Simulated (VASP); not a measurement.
# Zr3MoS2 (an interface model) in VASP: notebook

Zr3MoS2 (an interface model) is run at these levels: PBEsol; tasks: single point.

Program: VASP 6.6.1. These are calculated values, not measurements. Logs are shortened: lines on timing, memory, paths and dates and some standing lists are left out, and cuts for length are marked.

### Step 1. The cell of the first run

The cell holds layers of an interface, 6 atoms: a = 3.141 Å, b = 3.141 Å, c = 25.426 Å, α = 90.00°, β = 90.00°, γ = 120.00°.

### Step 2. Single point, PBEsol

Contents of INCAR:

```
ALGO     = Normal         # electronic algorithm
DIPOL    = 0.5 0.5 0.491
EDIFF    = 1E-6           # SCF threshold, eV
ENCUT    = 400            # plane-wave cutoff, eV
GGA      = PS             # functional
GGA_COMPAT= F            
IDIPOL   = 3            
ISIF     = 2              # what is computed and relaxed
ISMEAR   = 1              # smearing method
LASPH    = T              # aspherical terms in the spheres
LCHARG   = F              # write CHGCAR
LDIPOL   = T            
LREAL    = F              # projectors in reciprocal space
LWAVE    = F              # write WAVECAR
NBANDS   = 40             # bands
NELM     = 120            # most SCF steps
NELMDL   = -8           
PREC     = Accurate       # precision mode
SIGMA    = 0.1            # smearing width, eV
```

Contents of KPOINTS:

```
k-points
0
Gamma
  8 8 1
```

Contents of POSCAR:

```
Zr3MoS2
1.0
    3.1406558096      0.0000000000      0.0000000000
   -1.5703279048      2.7198877157      0.0000000000
    0.0000000000      0.0000000000     25.4260974897
Zr S Mo
3 2 1
Direct
    0.3333333333      0.6666666667      0.2753076835
    0.6666666667      0.3333333333      0.3715791723
    0.3333333333      0.6666666667      0.4743483719
    0.6666666667      0.3333333333      0.5449162654
    0.6666666667      0.3333333333      0.6716399927
    0.3333333333      0.6666666667      0.6110582665
```

Potentials or basis: VASP PAW PBE potentials, release 64 (Zr_sv, S, Mo_sv).

Started as:

```console
$ cat potpaw_PBE.64/Zr_sv/POTCAR potpaw_PBE.64/S/POTCAR potpaw_PBE.64/Mo_sv/POTCAR > POTCAR
$ mpirun -np 1 vasp_std > vasp.out
```

OUTCAR:

```text
EDIFF = 1E-6
   ENCUT = 400
   GGA = PS
   ISIF = 2
   ISMEAR = 1
   LASPH = T
   LREAL = F
   NELM = 120
   NELMDL = -8
   PREC = Accurate

 ion  position               nearest neighbor table
   1  0.333  0.667  0.275-   2 3.05   2 3.05   2 3.05
   2  0.667  0.333  0.372-   1 3.05   1 3.05   1 3.05   3 3.18   3 3.18   3 3.18
   3  0.333  0.667  0.474-   4 2.55   4 2.55   4 2.55   2 3.18   2 3.18   2 3.18   6 3.48
   4  0.667  0.333  0.545-   6 2.47   6 2.47   6 2.47   3 2.55   3 2.55   3 2.55
   5  0.667  0.333  0.672-   6 2.38   6 2.38   6 2.38
   6  0.333  0.667  0.611-   5 2.38   5 2.38   5 2.38   4 2.47   4 2.47   4 2.47   3 3.48

  LATTYP: Found a hexagonal cell.
 ALAT       =     3.1406558096
 C/A-ratio  =     8.0957924176

  Lattice vectors:

 A1 = (   3.1406558096,   0.0000000000,   0.0000000000)
 A2 = (  -1.5703279048,   2.7198877157,   0.0000000000)
 A3 = (   0.0000000000,   0.0000000000,  25.4260974897)

Analysis of symmetry for initial positions (statically):
=====================================================================
 Subroutine PRICEL returns:
 Original cell was already a primitive cell.

 Routine SETGRP: Setting up the symmetry group for a
 hexagonal supercell.

 Subroutine GETGRP returns: Found  6 space group operations
 (whereof  6 operations were pure point group operations)
 out of a pool of 24 trial point group operations.

The static configuration has the point symmetry C_3v.

Analysis of symmetry for dynamics (positions and initial velocities):
=====================================================================
 Subroutine PRICEL returns:
 Original cell was already a primitive cell.

 Routine SETGRP: Setting up the symmetry group for a
 hexagonal supercell.

 Subroutine GETGRP returns: Found  6 space group operations
 (whereof  6 operations were pure point group operations)
 out of a pool of 24 trial point group operations.

The dynamic configuration has the point symmetry C_3v.

 Subroutine INISYM returns: Found  6 space group operations
 (whereof  6 operations are pure point group operations),
 and found     1 'primitive' translations

----------------------------------------------------------------------------------------

                                     Primitive cell

  volume of cell :     217.1956

  direct lattice vectors                    reciprocal lattice vectors
     3.140655810  0.000000000  0.000000000     0.318404837  0.183831118  0.000000000
    -1.570327905  2.719887716  0.000000000     0.000000000  0.367662236  0.000000000
     0.000000000  0.000000000 25.426097490     0.000000000  0.000000000  0.039329669

  length of vectors
     3.140655810  3.140655810 25.426097490     0.367662236  0.367662236  0.039329669

  position of ions in fractional coordinates (direct lattice)
     0.333333333  0.666666667  0.275307684
     0.666666667  0.333333333  0.371579172
     0.333333333  0.666666667  0.474348372
     0.666666667  0.333333333  0.544916265
     0.666666667  0.333333333  0.671639993
     0.333333333  0.666666667  0.611058267

  ion indices of the primitive-cell ions
   primitive index   ion index
                 1           1
                 2           2
                 3           3
                 4           4
                 5           5
                 6           6

----------------------------------------------------------------------------------------

 KPOINTS: k-points

Automatic generation of k-mesh.
 Grid dimensions read from file:
 generate k-points for:    8    8    1

 Generating k-lattice:

  Cartesian coordinates                     Fractional coordinates (reciprocal lattice)
     0.039800605  0.022978890  0.000000000     0.125000000  0.000000000  0.000000000
     0.000000000  0.045957780  0.000000000     0.000000000  0.125000000  0.000000000
     0.000000000  0.000000000  0.039329669     0.000000000  0.000000000  1.000000000

  Length of vectors
     0.045957780  0.045957780  0.039329669

  Shift w.r.t. Gamma in fractional coordinates (k-lattice)
     0.000000000  0.000000000  0.000000000

 Subroutine IBZKPT returns following result:
 ===========================================

 Found     10 irreducible k-points:

 Following reciprocal coordinates:
            Coordinates               Weight
  0.000000  0.000000  0.000000      1.000000
  0.125000  0.000000  0.000000      6.000000
  0.250000  0.000000  0.000000      6.000000
  0.375000 -0.000000  0.000000      6.000000
  0.500000  0.000000  0.000000      3.000000
  0.125000  0.125000  0.000000      6.000000
  0.250000  0.125000  0.000000     12.000000
  0.375000  0.125000  0.000000     12.000000
  0.250000  0.250000  0.000000      6.000000
  0.375000  0.250000  0.000000      6.000000
   k-points           NKPTS =     10   k-points in BZ     NKDIM =     10   number of bands    NBANDS=     40
   number of dos      NEDOS =    301   number of ions     NIONS =      6
   total plane-waves  NPLWV =  67200
   dimension x,y,z NGX =    20 NGY =   20 NGZ =  168
   dimension x,y,z NGXF=    40 NGYF=   40 NGZF=  336
   ions per type =               3   2   1
   NGX,Y,Z   is equivalent  to a cutoff of  10.59, 10.59, 10.98 a.u.
   NGXF,Y,Z  is equivalent  to a cutoff of  21.17, 21.17, 21.97 a.u.
 SYSTEM =  unknown system
   PREC   = accura    normal or accurate (medium, high low for compatibility)
   ISTART =      0    job   : 0-new  1-cont  2-samecut
   ICHARG =      2    charge: 1-file 2-atom 10-const
   ISPIN  =      1    spin polarized calculation?
   LNONCOLLINEAR =      F non collinear calculations
   LSORBIT =      F    spin-orbit coupling
   LASPH  =      T    aspherical Exc in radial PAW
   ENCUT  =  400.0 eV  29.40 Ry    5.42 a.u.   5.12  5.12 41.46*2*pi/ulx,y,z
   NELM   =    120;   NELMIN=  2; NELMDL= -8     # of ELM steps
   EDIFF  = 0.1E-05   stopping-criterion for ELM
   LREAL  =      F    real-space projection
   EDIFFG = 0.1E-04   stopping-criterion for IOM
   NSW    =      0    number of steps for IOM
   IBRION =     -1    ionic relax: 0-MD 1-quasi-New 2-CG
   NFREE  =      0    steps in history (QN), initial steepest desc. (CG)
   ISIF   =      2    stress and relaxation
   ISYM   =      2    0-nonsym 1-usesym 2-fastsym
   POTIM  = 0.5000    time-step for ionic-motion
   TEBEG  =    0.0;   TEEND  =   0.0 temperature during run
   PSTRESS=    0.0 pullay stress
   NELECT =      62.0000    total number of electrons
   NUPDOWN=      -1.0000    fix difference up-down
   EMIN   =  10.00;   EMAX   =-10.00  energy-range for DOS
   EFERMI =   0.00;   METHOD = LEGACY
   ISMEAR =     1;   SIGMA  =   0.10  broadening in eV -4-tet -1-fermi 0-gaus
   EFERMI_NEDOS =   21; number of points for ismear=-14 and -15
   IALGO  =     38    algorithm
   IMIX   =      4    mixing-type and parameters
     AMIX     =   0.40;   BMIX     =  1.00
     AMIX_MAG =   1.60;   BMIX_MAG =  1.00
  volume/ion in A,a.u.               =      36.20       244.28
  Fermi-wavevector in a.u.,A,eV,Ry     =   1.077925  2.036982 15.808901  1.161921
  Thomas-Fermi vector in A             =   2.213849
   LORBIT       =      0    0 simple, 1 ext, 2 COOP (PROOUT), +10 PAW based schemes
   GGA     = PS    functional components
   LHFCALC =     F    Hartree Fock is set to
   AEXX    =    0.0000 exact exchange contribution
   IVDW    =     0    specifies the selected vdW correction
   LEPSILON=     F    determine dielectric tensor
   LRPA    =     F    only Hartree local field effects (RPA)
 non-spin polarized calculation
 Methfessel and Paxton  Order N= 1 SIGMA  =   0.10
  energy-cutoff  :      400.00
  volume of cell :      217.20
 maximum number of plane-waves:      3961
   NGX = 11   NGY = 11   NGZ = 83

 dipolmoment           0.000000      0.000000     -0.013357 electrons x Angstroem

 number of electron      62.0000006 magnetization

 dipolmoment           0.000000      0.000000      0.017567 electrons x Angstroem

 Free energy of the ion-electron system (eV)
  ---------------------------------------------------
  ext. energy  EPLUGINS =         0.00000000
  ---------------------------------------------------
  free energy    TOTEN  =       -50.07593650 eV

  energy without entropy =      -50.07703122  energy(sigma->0) =      -50.07630140

 E-fermi :   2.8207     XC(G=0):  -6.5574

 val. band max:        2.7820286389   @ k =   0.1250   0.0000   0.0000
 cond. band min:       2.8948420629   @ k =   0.3750   0.1250   0.0000
 fundamental gap:      0.1128134241
 Fermi energy:         2.8207009685

 k-point     1 :       0.0000    0.0000    0.0000
  band No.  band energies     occupation
      1     -58.9493      2.00000
      2     -45.9029      2.00000
      3     -45.6547      2.00000
      4     -45.4398      2.00000
      5     -33.2345      2.00000
      6     -32.8769      2.00000
[... 32 lines left out ...]
     39       4.4880     -0.00000
     40       4.8072     -0.00000

 k-point     2 :       0.1250    0.0000    0.0000
  band No.  band energies     occupation
      1     -58.9428      2.00000
      2     -45.8844      2.00000
      3     -45.6356      2.00000
      4     -45.4242      2.00000
      5     -33.2218      2.00000
      6     -32.9412      2.00000
[... 32 lines left out ...]
     39       4.5728     -0.00000
     40       4.5908     -0.00000

 k-point     3 :       0.2500    0.0000    0.0000
  band No.  band energies     occupation
      1     -58.9268      2.00000
      2     -45.8394      2.00000
      3     -45.5889      2.00000
      4     -45.3864      2.00000
      5     -33.1912      2.00000
      6     -33.0945      2.00000
[... 32 lines left out ...]
     39       4.9839      0.00000
     40       5.2308      0.00000

 k-point     4 :       0.3750   -0.0000    0.0000
  band No.  band energies     occupation
      1     -58.9109      2.00000
      2     -45.7939      2.00000
      3     -45.5416      2.00000
      4     -45.3484      2.00000
      5     -33.2443      2.00000
      6     -33.1602      2.00000
[... 32 lines left out ...]
     39       6.0198      0.00000
     40       6.1057      0.00000

 k-point     5 :       0.5000    0.0000    0.0000
  band No.  band energies     occupation
      1     -58.9042      2.00000
      2     -45.7749      2.00000
      3     -45.5217      2.00000
      4     -45.3327      2.00000
      5     -33.3051      2.00000
      6     -33.1474      2.00000
[... 32 lines left out ...]
     39       6.3637      0.00000
     40       6.5271      0.00000

 k-point     6 :       0.1250    0.1250    0.0000
  band No.  band energies     occupation
      1     -58.9315      2.00000
      2     -45.8527      2.00000
      3     -45.6027      2.00000
      4     -45.3975      2.00000
      5     -33.2001      2.00000
      6     -33.0429      2.00000
[... 32 lines left out ...]
     39       4.9110      0.00000
     40       5.0305      0.00000

 k-point     7 :       0.2500    0.1250    0.0000
  band No.  band energies     occupation
      1     -58.9155      2.00000
      2     -45.8074      2.00000
      3     -45.5555      2.00000
      4     -45.3595      2.00000
      5     -33.1795      2.00000
      6     -33.1685      2.00000
[... 32 lines left out ...]
     39       5.2821      0.00000
     40       5.3348      0.00000

 k-point     8 :       0.3750    0.1250    0.0000
  band No.  band energies     occupation
      1     -58.9042      2.00000
      2     -45.7750      2.00000
      3     -45.5218      2.00000
      4     -45.3326      2.00000
      5     -33.2721      2.00000
      6     -33.1475      2.00000
[... 32 lines left out ...]
     39       5.8990      0.00000
     40       6.4793      0.00000

 k-point     9 :       0.2500    0.2500    0.0000
  band No.  band energies     occupation
      1     -58.9042      2.00000
      2     -45.7751      2.00000
      3     -45.5218      2.00000
      4     -45.3326      2.00000
      5     -33.2263      2.00000
      6     -33.1474      2.00000
[... 32 lines left out ...]
     39       5.5284      0.00000
     40       5.8886      0.00000

 k-point    10 :       0.3750    0.2500    0.0000
  band No.  band energies     occupation
      1     -58.8995      2.00000
      2     -45.7616      2.00000
      3     -45.5078      2.00000
      4     -45.3215      2.00000
      5     -33.2310      2.00000
      6     -33.1384      2.00000
[... 32 lines left out ...]
     39       6.0722      0.00000
     40       6.5654      0.00000

------------------------ aborting loop because EDIFF is reached ----------------------------------------

 vacuum level on the upper side and lower side of the slab       (xc-potential included)        -0.191        -0.570

  FORCE on cell =-STRESS in cart. coord.  units (eV):
  Direction    XX          YY          ZZ          XY          YZ          ZX
  --------------------------------------------------------------------------------------
  -------------------------------------------------------------------------------------
  Total        2.9627314      2.9627314     -0.0173945      0.0000000      0.0000000     -0.0000000
  in kB       21.8550516     21.8550516     -0.1283134      0.0000000      0.0000000     -0.0000000
  external PRESSURE =      14.5272632 kB  Pullay stress =       0.0000000 kB

 VOLUME and BASIS-vectors are now :
 -----------------------------------------------------------------------------
  energy-cutoff  :      400.00
  volume of cell :      217.20
      direct lattice vectors                 reciprocal lattice vectors
     3.140655810  0.000000000  0.000000000     0.318404837  0.183831118  0.000000000
    -1.570327905  2.719887716  0.000000000     0.000000000  0.367662236  0.000000000
     0.000000000  0.000000000 25.426097490     0.000000000  0.000000000  0.039329669

 POSITION                                       TOTAL-FORCE (eV/Angst)
 -----------------------------------------------------------------------------------
     -0.00000      1.81326      7.00000        -0.000000     -0.000000     -0.010147
      1.57033      0.90663      9.44781         0.000000     -0.000000      0.000774
     -0.00000      1.81326     12.06083         0.000000     -0.000000     -0.031143
      1.57033      0.90663     13.85509         0.000000      0.000000      0.004717
      1.57033      0.90663     17.07718        -0.000000      0.000000      0.006407
     -0.00000      1.81326     15.53683         0.000000     -0.000000      0.029392
 -----------------------------------------------------------------------------------
    total drift:                                0.000001     -0.000001      0.002338

  FREE ENERGIE OF THE ION-ELECTRON SYSTEM (eV)
  ---------------------------------------------------
  free  energy   TOTEN  =       -50.0759364991 eV

  energy  without entropy=      -50.0770312158  energy(sigma->0) =      -50.07630140

 vacuum level on the upper side and lower side of the slab         7.263         6.878
```

Wall time 2.3 min (1 thread of Intel Xeon Platinum 8375C at 2.90GHz (Ice Lake), shared host); peak memory 0.27 GiB.

What came out:

```
Free energy            : -50.0759 eV
Largest force          : 0.031 eV/Å
Band gap on the k mesh : zero (bands 31 and 32 overlap by 0.57 eV)
```

Forces in eV/Å, atoms in the order of the input:
```
Zr   0.000  0.000 -0.010
Zr   0.000  0.000  0.001
Zr   0.000  0.000 -0.031
S    0.000  0.000  0.005
S    0.000  0.000  0.006
Mo   0.000  0.000  0.029
```

Caveat: the PAW data sets were made with another functional, which shifts forces and pressure a little.

### Step 3. Single point, PBEsol

Contents of INCAR:

```
ALGO = Normal ; DIPOL = 0.5 0.5 0.491
EDIFF = 1E-6 ; ENCUT = 400
GGA = PS ; GGA_COMPAT = F
IDIPOL = 3 ; ISIF = 2
ISMEAR = 1 ; LASPH = T
LCHARG = F ; LDIPOL = T
LREAL = F ; LWAVE = F
NBANDS = 40 ; NELM = 120
NELMDL = -8 ; PREC = Accurate
SIGMA = 0.1
```

Contents of KPOINTS:

```
k-points
0
Gamma
  12 12 1
```

Contents of POSCAR:

```
Zr3MoS2
1.0
    3.1406558096      0.0000000000      0.0000000000
   -1.5703279048      2.7198877157      0.0000000000
    0.0000000000      0.0000000000     25.4260974897
Zr S Mo
3 2 1
Direct
    0.3333333333      0.6666666667      0.2753076835
    0.6666666667      0.3333333333      0.3707658357
    0.3333333333      0.6666666667      0.4740082224
    0.6666666667      0.3333333333      0.5445071046
    0.6666666667      0.3333333333      0.6713128752
    0.3333333333      0.6666666667      0.6108468344
```

Potentials or basis: VASP PAW PBE potentials, release 64 (Zr_sv, S, Mo_sv).

Started as:

```console
$ cat potpaw_PBE.64/Zr_sv/POTCAR potpaw_PBE.64/S/POTCAR potpaw_PBE.64/Mo_sv/POTCAR > POTCAR
$ mpirun -np 1 vasp_std > vasp.out
```

Wall time 4.5 min (1 thread of Intel Xeon Platinum 8375C at 2.90GHz (Ice Lake), shared host); peak memory 0.31 GiB.

The run converged. Its results:

```yaml
Free_energy: -50.0927 eV
Largest_force: 0.033 eV/Å
Band_gap_on_the_k_mesh: zero (bands 31 and 32 overlap by 0.84 eV)
```

Forces on the atoms (eV/Å):
```
Zr   0.000  0.000 -0.007
Zr   0.000  0.000 -0.001
Zr   0.000  0.000 -0.019
S    0.000  0.000 -0.009
S    0.000  0.000  0.003
Mo   0.000  0.000  0.033
```

Levels at points of the mesh, in eV from the Fermi level:
```tsv
k point	band 27	band 28	band 29	band 30	band 31	band 32	band 33	band 34	band 35	band 36
(0.00, 0.00, 0.00)	-2.16	-1.11	-0.37	-0.37	-0.13	0.48	0.91	0.91	1.18	1.30
(0.50, 0.00, 0.00)	-2.47	-1.92	-1.65	-0.66	0.44	0.91	1.26	1.35	1.41	1.93
```

Caveat: the PAW data sets were made with another functional, which shifts forces and pressure a little.

The gap in the log of VASP goes by the Fermi energy; the results here count the filled bands.